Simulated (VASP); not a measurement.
# Ni3Ge (P1) in VASP: a series of runs

Ni3Ge is run at these levels: r2SCAN; tasks: single point.

All numbers are computed with VASP 6.6.1; they aren't measurements. Logs are shortened: lines on timing, memory, paths and dates and some standing lists are left out, and cuts for length are marked.

## Step 1: The cell of the first run

The typed cell holds 4 atoms: a = 3.492 Å, b = 3.519 Å, c = 3.520 Å, α = 91.12°, β = 89.57°, γ = 88.92°.

## Step 2: Single point, r2SCAN

Input file POSCAR:

```
Ni3Ge
1.0
    3.4921308755      0.0330371922      0.0133476459
    0.0330371922      3.5189143404     -0.0344976617
    0.0133476459     -0.0344976617      3.5199447481
Ni Ge
3 1
Direct
    0.4739496166      0.0232595574      0.5124385135
   -0.0224428142      0.4625648026      0.4958186937
    0.4663278887      0.5002115001     -0.0363427871
   -0.0032233850      0.0275891387     -0.0046931609
```

Input file INCAR.step1:

```
  PREC = Accurate
  ENCUT = 520
  ISMEAR = 0
  SIGMA = 0.1
  LREAL = False
  LASPH = True
  NELM = 100
  NBANDS = 30
  GGA = PE
  ALGO = Normal
  EDIFF = 1E-4
  LWAVE = True
  LCHARG = False
```

Input file INCAR.step2:

```
  PREC = Accurate
  ENCUT = 520
  EDIFF = 1E-6
  ISMEAR = 0
  SIGMA = 0.1
  LREAL = False
  LASPH = True
  NELM = 100
  ALGO = Normal
  ISIF = 2
  LWAVE = False
  LCHARG = True
  METAGGA = R2SCAN
  LMIXTAU = True
  LELF = True
  LVHAR = True
  NBANDS = 30
  ISTART = 1
```

Input file KPOINTS:

```
Automatic mesh
0
Gamma
  2 2 2
```

Potentials or basis: VASP PAW PBE potentials, release 64 (Ni, Ge_d).

The run is started by

```bash
$ cat potpaw_PBE.64/Ni/POTCAR potpaw_PBE.64/Ge_d/POTCAR > POTCAR
$ cp INCAR.step1 INCAR
$ mpirun -np 1 vasp_std > vasp.out
$ cp INCAR.step2 INCAR
$ mpirun -np 1 vasp_std > vasp.out
```

OUTCAR:

```text
PREC = Accurate
   ENCUT = 520
   EDIFF = 1E-6
   ISMEAR = 0
   LREAL = False
   LASPH = True
   NELM = 100
   ISIF = 2
   METAGGA = R2SCAN
   ISTART = 1

 ion  position               nearest neighbor table
   1  0.474  0.023  0.512-   3 2.29   2 2.30   2 2.36   4 2.37   3 2.46   4 2.48   4 2.50   4 2.57
                             3 2.58   2 2.62   3 2.64   2 2.65
   2  0.978  0.463  0.496-   1 2.30   4 2.31   4 2.35   1 2.36   3 2.38   3 2.42   3 2.53   3 2.60
                             1 2.62   4 2.63   1 2.65   4 2.68
   3  0.466  0.500  0.964-   1 2.29   4 2.36   2 2.38   2 2.42   4 2.45   1 2.46   4 2.47   2 2.53
                             1 2.58   2 2.60   1 2.64   4 2.65
   4  0.997  0.028  0.995-   2 2.31   2 2.35   3 2.36   1 2.37   3 2.45   3 2.47   1 2.48   1 2.50
                             1 2.57   2 2.63   3 2.65   2 2.68

  LATTYP: Found a triclinic cell.
 ALAT       =     3.4923126531
 B/A-ratio  =     1.4062617077
 C/A-ratio  =     1.7449356433
 COS(alpha) =     0.0048799845
 COS(beta)  =     0.5882935435
 COS(gamma) =     0.6976270717

  Lattice vectors:

 A1 = (  -3.4921308755,  -0.0330371922,  -0.0133476459)
 A2 = (  -3.4590936833,   3.4858771482,  -0.0478453076)
 A3 = (  -3.5385157136,  -3.5174538709,  -3.4987947323)

Analysis of symmetry for initial positions (statically):
=====================================================================
 Subroutine PRICEL returns:
 Original cell was already a primitive cell.

 Routine SETGRP: Setting up the symmetry group for a
 triclinic supercell.

 Subroutine GETGRP returns: Found  1 space group operations
 (whereof  1 operations were pure point group operations)
 out of a pool of  2 trial point group operations.

The static configuration has the point symmetry C_1 .

Analysis of symmetry for dynamics (positions and initial velocities):
=====================================================================
 Subroutine PRICEL returns:
 Original cell was already a primitive cell.

 Routine SETGRP: Setting up the symmetry group for a
 triclinic supercell.

 Subroutine GETGRP returns: Found  1 space group operations
 (whereof  1 operations were pure point group operations)
 out of a pool of  2 trial point group operations.

The dynamic configuration has the point symmetry C_1 .

 Subroutine INISYM returns: Found  1 space group operations
 (whereof  1 operations are pure point group operations),
 and found     1 'primitive' translations

----------------------------------------------------------------------------------------

                                     Primitive cell

  volume of cell :      43.2462

  direct lattice vectors                    reciprocal lattice vectors
     3.492130876  0.033037192  0.013347646     0.286387903 -0.002699648 -0.001112442
     0.033037192  3.518914340 -0.034497662    -0.002699648  0.284231312  0.002795882
     0.013347646 -0.034497662  3.519944748    -0.001112442  0.002795882  0.284126988

  length of vectors
     3.492312653  3.519238509  3.520139099     0.286402787  0.284257883  0.284142922

  position of ions in fractional coordinates (direct lattice)
     0.473949617  0.023259557  0.512438514
     0.977557186  0.462564803  0.495818694
     0.466327889  0.500211500  0.963657213
     0.996776615  0.027589139  0.995306839

  ion indices of the primitive-cell ions
   primitive index   ion index
                 1           1
                 2           2
                 3           3
                 4           4

----------------------------------------------------------------------------------------

 KPOINTS: Automatic mesh

Automatic generation of k-mesh.
 Grid dimensions read from file:
 generate k-points for:    2    2    2

 Generating k-lattice:

  Cartesian coordinates                     Fractional coordinates (reciprocal lattice)
     0.143193951 -0.001349824 -0.000556221     0.500000000  0.000000000  0.000000000
    -0.001349824  0.142115656  0.001397941     0.000000000  0.500000000 -0.000000000
    -0.000556221  0.001397941  0.142063494     0.000000000  0.000000000  0.500000000

  Length of vectors
     0.143201394  0.142128941  0.142071461

  Shift w.r.t. Gamma in fractional coordinates (k-lattice)
     0.000000000  0.000000000  0.000000000

 Subroutine IBZKPT returns following result:
 ===========================================

 Found      8 irreducible k-points:

 Following reciprocal coordinates:
            Coordinates               Weight
  0.000000  0.000000  0.000000      1.000000
  0.500000 -0.000000  0.000000      1.000000
  0.000000  0.500000 -0.000000      1.000000
  0.500000  0.500000 -0.000000      1.000000
 -0.000000  0.000000  0.500000      1.000000
  0.500000  0.000000  0.500000      1.000000
 -0.000000  0.500000  0.500000      1.000000
  0.500000  0.500000  0.500000      1.000000
   k-points           NKPTS =      8   k-points in BZ     NKDIM =      8   number of bands    NBANDS=     30
   number of dos      NEDOS =    301   number of ions     NIONS =      4
   total plane-waves  NPLWV =  21952
   dimension x,y,z NGX =    28 NGY =   28 NGZ =   28
   dimension x,y,z NGXF=    56 NGYF=   56 NGZF=   56
   ions per type =               3   1
   NGX,Y,Z   is equivalent  to a cutoff of  13.33, 13.23, 13.22 a.u.
   NGXF,Y,Z  is equivalent  to a cutoff of  26.66, 26.45, 26.45 a.u.
 SYSTEM =  unknown system
   PREC   = accura    normal or accurate (medium, high low for compatibility)
   ISTART =      1    job   : 0-new  1-cont  2-samecut
   ICHARG =      0    charge: 1-file 2-atom 10-const
   ISPIN  =      1    spin polarized calculation?
   LNONCOLLINEAR =      F non collinear calculations
   LSORBIT =      F    spin-orbit coupling
   LASPH  =      T    aspherical Exc in radial PAW
   ENCUT  =  520.0 eV  38.22 Ry    6.18 a.u.   6.49  6.54  6.55*2*pi/ulx,y,z
   NELM   =    100;   NELMIN=  2; NELMDL=  0     # of ELM steps
   EDIFF  = 0.1E-05   stopping-criterion for ELM
   LREAL  =      F    real-space projection
   EDIFFG = 0.1E-04   stopping-criterion for IOM
   NSW    =      0    number of steps for IOM
   IBRION =     -1    ionic relax: 0-MD 1-quasi-New 2-CG
   NFREE  =      0    steps in history (QN), initial steepest desc. (CG)
   ISIF   =      2    stress and relaxation
   ISYM   =      2    0-nonsym 1-usesym 2-fastsym
   POTIM  = 0.5000    time-step for ionic-motion
   TEBEG  =    0.0;   TEEND  =   0.0 temperature during run
   PSTRESS=    0.0 pullay stress
   NELECT =      44.0000    total number of electrons
   NUPDOWN=      -1.0000    fix difference up-down
   EMIN   =  10.00;   EMAX   =-10.00  energy-range for DOS
   EFERMI =   0.00;   METHOD = LEGACY
   ISMEAR =     0;   SIGMA  =   0.10  broadening in eV -4-tet -1-fermi 0-gaus
   EFERMI_NEDOS =   21; number of points for ismear=-14 and -15
   IALGO  =     38    algorithm
   IMIX   =      4    mixing-type and parameters
     AMIX     =   0.40;   BMIX     =  1.00
     AMIX_MAG =   1.60;   BMIX_MAG =  1.00
  volume/ion in A,a.u.               =      10.81        72.96
  Fermi-wavevector in a.u.,A,eV,Ry     =   1.646555  3.111538 36.887362  2.711145
  Thomas-Fermi vector in A             =   2.736164
   LORBIT       =      0    0 simple, 1 ext, 2 COOP (PROOUT), +10 PAW based schemes
   METAGGA = R2SCAN    functional components
   LHFCALC =     F    Hartree Fock is set to
   AEXX    =    0.0000 exact exchange contribution
   IVDW    =     0    specifies the selected vdW correction
   LEPSILON=     F    determine dielectric tensor
   LRPA    =     F    only Hartree local field effects (RPA)
 non-spin polarized calculation
 Gauss-broadening in eV      SIGMA  =   0.10
  energy-cutoff  :      520.00
  volume of cell :       43.25
 maximum number of plane-waves:      1183
 NGX is ok and might be reduce to    28
   NGX = 13   NGY = 13   NGZ = 13

 number of electron      44.0000003 magnetization

 Free energy of the ion-electron system (eV)
  ---------------------------------------------------
  ext. energy  EPLUGINS =         0.00000000
  ---------------------------------------------------
  free energy    TOTEN  =       -50.33649400 eV

  energy without entropy =      -50.28328126  energy(sigma->0) =      -50.30988763

 E-fermi :  10.1369     XC(G=0): -14.8818

 val. band max:       10.1146360119   @ k =   0.0000   0.0000   0.0000
 cond. band min:      10.1369474398   @ k =  -0.0000   0.0000   0.5000
 fundamental gap:      0.0223114279
 Fermi energy:        10.1369285959

 k-point     1 :       0.0000    0.0000    0.0000
  band No.  band energies     occupation
      1     -14.9254      2.00000
      2     -14.9194      2.00000
      3     -14.9124      2.00000
      4     -14.9034      2.00000
      5     -14.8926      2.00000
      6      -2.7813      2.00000
[... 22 lines left out ...]
     29      21.7821      0.00000
     30      22.2763      0.00000

 k-point     2 :       0.5000   -0.0000    0.0000
  band No.  band energies     occupation
      1     -14.9207      2.00000
      2     -14.9113      2.00000
      3     -14.9071      2.00000
      4     -14.8933      2.00000
      5     -14.8846      2.00000
      6      -0.7508      2.00000
[... 22 lines left out ...]
     29      18.2389      0.00000
     30      21.3576      0.00000

 k-point     3 :       0.0000    0.5000   -0.0000
  band No.  band energies     occupation
      1     -14.9173      2.00000
      2     -14.9135      2.00000
      3     -14.9017      2.00000
      4     -14.8965      2.00000
      5     -14.8903      2.00000
      6      -0.8399      2.00000
[... 22 lines left out ...]
     29      18.4483      0.00000
     30      21.4538      0.00000

 k-point     4 :       0.5000    0.5000   -0.0000
  band No.  band energies     occupation
      1     -14.9258      2.00000
      2     -14.9113      2.00000
      3     -14.8982      2.00000
      4     -14.8939      2.00000
      5     -14.8734      2.00000
      6       0.6036      2.00000
[... 22 lines left out ...]
     29      21.3098      0.00000
     30      21.7029      0.00000

 k-point     5 :      -0.0000    0.0000    0.5000
  band No.  band energies     occupation
      1     -14.9191      2.00000
      2     -14.9128      2.00000
      3     -14.9082      2.00000
      4     -14.8934      2.00000
      5     -14.8844      2.00000
      6      -0.8114      2.00000
[... 22 lines left out ...]
     29      18.3807      0.00000
     30      21.4088      0.00000

 k-point     6 :       0.5000    0.0000    0.5000
  band No.  band energies     occupation
      1     -14.9202      2.00000
      2     -14.9096      2.00000
      3     -14.9074      2.00000
      4     -14.8987      2.00000
      5     -14.8667      2.00000
      6       0.6138      2.00000
[... 22 lines left out ...]
     29      21.4140      0.00000
     30      21.5927      0.00000

 k-point     7 :      -0.0000    0.5000    0.5000
  band No.  band energies     occupation
      1     -14.9240      2.00000
      2     -14.9121      2.00000
      3     -14.8988      2.00000
      4     -14.8940      2.00000
      5     -14.8733      2.00000
      6       0.5838      2.00000
[... 22 lines left out ...]
     29      21.7318      0.00000
     30      21.8133      0.00000

 k-point     8 :       0.5000    0.5000    0.5000
  band No.  band energies     occupation
      1     -14.9284      2.00000
      2     -14.9225      2.00000
      3     -14.9081      2.00000
      4     -14.8790      2.00000
      5     -14.8692      2.00000
      6       0.9311      2.00000
[... 22 lines left out ...]
     29      29.0626      0.00000
     30      29.2824      0.00000

------------------------ aborting loop because EDIFF is reached ----------------------------------------

  FORCE on cell =-STRESS in cart. coord.  units (eV):
  Direction    XX          YY          ZZ          XY          YZ          ZX
  --------------------------------------------------------------------------------------
  -------------------------------------------------------------------------------------
  Total        2.6937087      1.5952468      2.4364718     -0.5383806      1.1592737     -0.3615216
  in kB       99.7959845     59.1003867     90.2659230    -19.9458173     42.9485424    -13.3935794
  external PRESSURE =      83.0540981 kB  Pullay stress =       0.0000000 kB

 VOLUME and BASIS-vectors are now :
 -----------------------------------------------------------------------------
  energy-cutoff  :      520.00
  volume of cell :       43.25
      direct lattice vectors                 reciprocal lattice vectors
     3.492130876  0.033037192  0.013347646     0.286387903 -0.002699648 -0.001112442
     0.033037192  3.518914340 -0.034497662    -0.002699648  0.284231312  0.002795882
     0.013347646 -0.034497662  3.519944748    -0.001112442  0.002795882  0.284126988

 POSITION                                       TOTAL-FORCE (eV/Angst)
 -----------------------------------------------------------------------------------
      1.66270      0.07983      1.80928         0.748558     -2.198819     -1.516229
      3.43566      1.64292      1.74235        -0.525068      2.424104     -0.789589
      1.65787      1.74236      3.38099         0.709418      1.446843      2.056991
      3.49507      0.09568      3.51578        -0.932908     -1.672128      0.248827
 -----------------------------------------------------------------------------------
    total drift:                                0.004170     -0.001999      0.007575

  FREE ENERGIE OF THE ION-ELECTRON SYSTEM (eV)
  ---------------------------------------------------
  free  energy   TOTEN  =       -50.3364940019 eV

  energy  without entropy=      -50.2832812649  energy(sigma->0) =      -50.30988763
```

Run time: 70 s. Hardware: 1 thread of Intel Xeon Platinum 8259CL at 2.50GHz (Skylake/Cascade Lake), shared host; peak memory 0.16 GiB.

Results:

| Item | Value |
| --- | --- |
| Free energy | -50.3365 eV |
| Pressure | 8.3 GPa |
| Largest force | 2.774 eV/Å |
| Band gap on the k mesh | zero (bands 22 and 23 overlap by 0.22 eV) |

Forces on the atoms (eV/Å):
```
Ni   0.749 -2.199 -1.516
Ni  -0.525  2.424 -0.790
Ni   0.709  1.447  2.057
Ge  -0.933 -1.672  0.249
```

Levels at points of the mesh, in eV from the Fermi level:
```
           k point  band 19  band 20  band 21  band 22  band 23  band 24  band 25  band 26
(0.00, 0.00, 0.00)    -0.54    -0.24    -0.02     0.01     0.02     0.03     4.58     7.29
(0.50, 0.00, 0.00)    -1.09    -1.05    -0.71     0.01     4.02     4.18     5.51     6.25
(0.00, 0.50, 0.00)    -1.23    -0.98    -0.73     0.01     3.82     3.91     5.72     6.35
(0.50, 0.50, 0.00)    -1.19    -1.11    -0.84    -0.82     0.62     0.76     6.10     7.43
(0.00, 0.00, 0.50)    -1.23    -1.11    -0.68     0.00     3.72     4.09     5.85     6.31
(0.50, 0.00, 0.50)    -1.20    -1.15    -0.91    -0.76     0.64     0.69     5.60     7.97
(0.00, 0.50, 0.50)    -1.12    -1.11    -0.95    -0.84     0.58     0.78     6.06     7.70
(0.50, 0.50, 0.50)    -1.23    -1.18    -0.46    -0.28    -0.21    -0.06     0.91     4.46
```

Caveat: the k points lie up to 0.90 Å⁻¹ apart, too coarse for converged energies, forces and pressures; the PAW data sets were made with another functional, which shifts forces and pressure a little.

## Step 3: Single point, r2SCAN

POSCAR is that of step 2.

Input file INCAR.step1:

```
SYSTEM = Ni3Ge
ALGO = Normal
EDIFF = 1E-4
ENCUT = 520
GGA = PE
ISMEAR = 0
LASPH = .TRUE.
LCHARG = .FALSE.
LREAL = .FALSE.
LWAVE = .TRUE.
NBANDS = 30
NELM = 60
PREC = Accurate
SIGMA = 0.1
```

Input file INCAR.step2:

```
SYSTEM = Ni3Ge
ALGO = Normal
EDIFF = 1E-6
ENCUT = 520
ISIF = 2
ISMEAR = 0
ISTART = 1
LASPH = .TRUE.
LCHARG = .FALSE.
LMIXTAU = .TRUE.
LREAL = .FALSE.
LWAVE = .FALSE.
METAGGA = R2SCAN
NBANDS = 30
NELM = 60
PREC = Accurate
SIGMA = 0.1
```

Input file KPOINTS:

```
k-points
0
G
  4 4 4
  0 0 0
```

Potentials or basis: VASP PAW PBE potentials, release 64 (Ni, Ge_d).

The run is started by

```bash
$ cat potpaw_PBE.64/Ni/POTCAR potpaw_PBE.64/Ge_d/POTCAR > POTCAR
$ cp INCAR.step1 INCAR
$ mpirun -np 1 vasp_std > vasp.out
$ cp INCAR.step2 INCAR
$ mpirun -np 1 vasp_std > vasp.out
```

It took 4.9 min on 1 thread of Intel Xeon Platinum 8259CL at 2.50GHz (Skylake/Cascade Lake), shared host; peak memory 0.19 GiB.

It converged, with:

```
Free energy            : -50.2749 eV
Pressure               : 11.3 GPa
Largest force          : 2.553 eV/Å
Band gap on the k mesh : zero (bands 22 and 23 overlap by 0.25 eV)
```

Forces on the atoms (eV/Å):
```
Ni   0.624 -2.058 -1.375
Ni  -0.530  2.293 -0.620
Ni   0.622  1.132  1.719
Ge  -0.715 -1.367  0.276
```

Stress tensor (GPa, compression positive):
```
11.69 -2.00 -1.20
-2.00 11.41  4.10
-1.20  4.10 10.75
```

Levels at points of the mesh, in eV from the Fermi level:
```tsv
k point	band 20	band 21	band 22	band 23	band 24	band 25
(0.00, 0.00, 0.00)	-0.39	-0.16	-0.04	-0.02	-0.01	4.36
(0.50, 0.00, 0.00)	-1.09	-0.72	-0.03	3.78	3.92	5.20
(0.00, 0.50, 0.00)	-1.03	-0.74	-0.03	3.58	3.66	5.41
(0.50, 0.50, 0.00)	-1.20	-0.95	-0.88	0.55	0.69	5.84
(0.00, 0.00, 0.50)	-1.16	-0.68	-0.02	3.45	3.84	5.55
(0.50, 0.00, 0.50)	-1.21	-1.01	-0.81	0.57	0.62	5.30
(0.00, 0.50, 0.50)	-1.18	-1.04	-0.89	0.50	0.70	5.77
(0.50, 0.50, 0.50)	-1.26	-0.65	-0.34	-0.26	-0.14	0.76
```

Caveat: the k points lie up to 0.45 Å⁻¹ apart; the PAW data sets were made with another functional, which shifts forces and pressure a little.

(Part 1 of 2 ends here.)

The gap in the log of VASP goes by the Fermi energy; the results here count the filled bands.